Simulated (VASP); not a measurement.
# Ti2Br (Pn-3m) in VASP: single point with PBE

Aim: the single point of Ti2Br with PBE.

Program: VASP 6.6.1. These are calculated values, not measurements. Logs are shortened: lines on timing, memory, paths and dates and some standing lists are left out, and cuts for length are marked.

## 1. The cell of the first run

The structure is cubic, space group Pn-3m (No. 224). The conventional cell has a = 5.100 Å, b = 5.100 Å, c = 5.100 Å, α = 90.00°, β = 90.00°, γ = 90.00°. Ti (site symmetry -3m) has 2 Br at 2.21 Å within 2.9 Å. Within 2.9 Å of Br (site symmetry -43m) lie 4 Ti at 2.21 Å.

## 2. Single point, PBE, collinear spin

The input, INCAR:

```
ALGO     = Normal         # electronic algorithm
EDIFF    = 1E-6           # SCF threshold, eV
ENCUT    = 500            # plane-wave cutoff, eV
GGA      = PE             # functional
GGA_COMPAT= False        
ISIF     = 2              # what is computed and relaxed
ISMEAR   = 0              # smearing method
ISPIN    = 2              # spin polarisation
LASPH    = True           # aspherical terms in the spheres
LCHARG   = False          # write CHGCAR
LMAXMIX  = 4              # l up to which the mixer works
LORBIT   = 11             # projections on sites
LREAL    = False          # projectors in reciprocal space
LWAVE    = False          # write WAVECAR
MAGMOM   = 1 1 1 1 0 0    # initial moments
NBANDS   = 44             # bands
NELM     = 200            # most SCF steps
PREC     = Accurate       # precision mode
SIGMA    = 0.1            # smearing width, eV
```

The input, KPOINTS:

```
k-points
0
Gamma
  4 4 4
```

The input, POSCAR:

```
Ti2Br
1.0
    5.0999331422      0.0000000000      0.0000000000
    0.0000000000      5.0999331422      0.0000000000
    0.0000000000      0.0000000000      5.0999331422
Ti Br
4 2
Direct
    0.2500000000      0.2500000000      0.2500000000
    0.2500000000      0.7500000000      0.7500000000
    0.7500000000      0.7500000000      0.2500000000
    0.7500000000      0.2500000000      0.7500000000
    0.0000000000      0.0000000000      0.0000000000
    0.5000000000      0.5000000000      0.5000000000
```

Potentials or basis: VASP PAW PBE potentials, release 64 (Ti_sv, Br).

Launch:

```sh
$ cat potpaw_PBE.64/Ti_sv/POTCAR potpaw_PBE.64/Br/POTCAR > POTCAR
$ mpirun -np 1 vasp_std > vasp.out
```

OUTCAR:

```text
EDIFF = 1E-6
   ENCUT = 500
   GGA = PE
   ISIF = 2
   ISMEAR = 0
   ISPIN = 2
   LASPH = True
   LORBIT = 11
   LREAL = False
   NELM = 200
   PREC = Accurate

 ion  position               nearest neighbor table
   1  0.250  0.250  0.250-   5 2.21   6 2.21
   2  0.250  0.750  0.750-   5 2.21   6 2.21
   3  0.750  0.750  0.250-   5 2.21   6 2.21
   4  0.750  0.250  0.750-   5 2.21   6 2.21
   5  0.000  0.000  0.000-   1 2.21   2 2.21   3 2.21   4 2.21
   6  0.500  0.500  0.500-   1 2.21   2 2.21   3 2.21   4 2.21

  LATTYP: Found a simple cubic cell.
 ALAT       =     5.0999331422

  Lattice vectors:

 A1 = (   5.0999331422,   0.0000000000,   0.0000000000)
 A2 = (   0.0000000000,   5.0999331422,   0.0000000000)
 A3 = (   0.0000000000,   0.0000000000,   5.0999331422)

Analysis of symmetry for initial positions (statically):
=====================================================================
 Subroutine PRICEL returns:
 Original cell was already a primitive cell.

 Routine SETGRP: Setting up the symmetry group for a
 simple cubic supercell.

 Subroutine GETGRP returns: Found 48 space group operations
 (whereof 24 operations were pure point group operations)
 out of a pool of 48 trial point group operations.

The static configuration has the point symmetry T_d .
 The point group associated with its full space group is O_h .

Analysis of symmetry for dynamics (positions and initial velocities):
=====================================================================
 Subroutine PRICEL returns:
 Original cell was already a primitive cell.

 Routine SETGRP: Setting up the symmetry group for a
 simple cubic supercell.

 Subroutine GETGRP returns: Found 48 space group operations
 (whereof 24 operations were pure point group operations)
 out of a pool of 48 trial point group operations.

The dynamic configuration has the point symmetry T_d .
 The point group associated with its full space group is O_h .

Analysis of structural, dynamic, and magnetic symmetry:
=====================================================================
 Subroutine PRICEL returns:
 Original cell was already a primitive cell.

 Routine SETGRP: Setting up the symmetry group for a
 simple cubic supercell.

 Subroutine GETGRP returns: Found 48 space group operations
 (whereof 24 operations were pure point group operations)
 out of a pool of 48 trial point group operations.

The overall configuration has the point symmetry T_d .
 The point group associated with its full space group is O_h .

 Subroutine INISYM returns: Found 48 space group operations
[... 126 lines left out ...]
 NGX is ok and might be reduce to    40

 number of electron      62.0000039 magnetization       0.0036069

 Free energy of the ion-electron system (eV)
  ---------------------------------------------------
  ext. energy  EPLUGINS =         0.00000000
  ---------------------------------------------------
  free energy    TOTEN  =       -27.44923339 eV

  energy without entropy =      -27.41255847  energy(sigma->0) =      -27.43089593

 E-fermi :   6.2230     XC(G=0): -10.0452

 val. band max:        6.1815168114   @ k =   0.5000   0.5000   0.0000
 cond. band min:       6.2432164854   @ k =   0.5000   0.5000   0.0000
 fundamental gap:      0.0616996740
 Fermi energy:         6.2229863197

 spin component 1

 k-point     1 :       0.0000    0.0000    0.0000
  band No.  band energies     occupation
      1     -51.0348      1.00000
      2     -51.0200      1.00000
      3     -51.0200      1.00000
      4     -51.0200      1.00000
      5     -27.7203      1.00000
      6     -27.5018      1.00000
[... 449 lines left out ...]
     42       8.0092      0.00000
     43       8.0092      0.00000
 Fermi energy:         6.2229863197

 spin component 2

 k-point     1 :       0.0000    0.0000    0.0000
  band No.  band energies     occupation
      1     -51.0342      1.00000
      2     -51.0194      1.00000
      3     -51.0194      1.00000
      4     -51.0194      1.00000
      5     -27.7201      1.00000
      6     -27.5016      1.00000
[... 449 lines left out ...]
     42       8.0098      0.00000
     43       8.0098      0.00000
 [bands above 43 left out]

------------------------ aborting loop because EDIFF is reached ----------------------------------------

  FORCE on cell =-STRESS in cart. coord.  units (eV):
  Direction    XX          YY          ZZ          XY          YZ          ZX
  --------------------------------------------------------------------------------------
  -------------------------------------------------------------------------------------
  Total       13.6543867     13.6543867     13.6543867      0.0000000     -0.0000000      0.0000000
  in kB      164.9260778    164.9260778    164.9260778      0.0000000     -0.0000000      0.0000000
  external PRESSURE =     164.9260778 kB  Pullay stress =       0.0000000 kB

 VOLUME and BASIS-vectors are now :
 -----------------------------------------------------------------------------
  energy-cutoff  :      500.00
  volume of cell :      132.65
      direct lattice vectors                 reciprocal lattice vectors
     5.099933142  0.000000000  0.000000000     0.196081002  0.000000000  0.000000000
     0.000000000  5.099933142  0.000000000     0.000000000  0.196081002  0.000000000
     0.000000000  0.000000000  5.099933142     0.000000000  0.000000000  0.196081002

 POSITION                                       TOTAL-FORCE (eV/Angst)
 -----------------------------------------------------------------------------------
      1.27498      1.27498      1.27498         0.000000     -0.000000      0.000000
      1.27498      3.82495      3.82495        -0.000000     -0.000000     -0.000000
      3.82495      3.82495      1.27498        -0.000000      0.000000     -0.000000
      3.82495      1.27498      3.82495         0.000000     -0.000000     -0.000000
      0.00000      0.00000      0.00000        -0.000000      0.000000      0.000000
      2.54997      2.54997      2.54997        -0.000000      0.000000      0.000000
 -----------------------------------------------------------------------------------
    total drift:                                0.000000      0.000000     -0.000000

  FREE ENERGIE OF THE ION-ELECTRON SYSTEM (eV)
  ---------------------------------------------------
  free  energy   TOTEN  =       -27.4492333856 eV

  energy  without entropy=      -27.4125584696  energy(sigma->0) =      -27.43089593

 total charge

# of ion       s       p       d       tot
------------------------------------------
    1        2.164   6.118   2.070  10.352
    2        2.164   6.118   2.070  10.352
    3        2.164   6.118   2.070  10.352
    4        2.164   6.118   2.070  10.352
    5        1.628   3.397   0.244   5.269
    6        1.628   3.397   0.244   5.269
--------------------------------------------------
tot         11.913  31.265   8.767  51.945

 magnetization (x)

# of ion       s       p       d       tot
------------------------------------------
    1        0.000   0.000   0.000   0.000
    2        0.000   0.000   0.000   0.000
    3        0.000   0.000   0.000   0.000
    4        0.000   0.000   0.000   0.000
    5       -0.000  -0.000   0.000  -0.000
    6       -0.000  -0.000   0.000  -0.000
--------------------------------------------------
tot          0.000  -0.000   0.002   0.002
```

Wall time 1.8 min (1 thread of Intel Xeon (Emerald Rapids), shared host); peak memory 0.31 GiB.

What came out:

- Free energy: -27.4492 eV
- Pressure: 16.5 GPa
- Band gap on the k mesh: zero (filled and empty bands overlap)
- Net moment: 0.00 μB per cell
- Valence electrons inside the program's atomic spheres: Ti 10.35; Br 5.27

Caveat: the cell stands under pressure.

The gap in the log of VASP goes by the Fermi energy; the results here count the filled bands.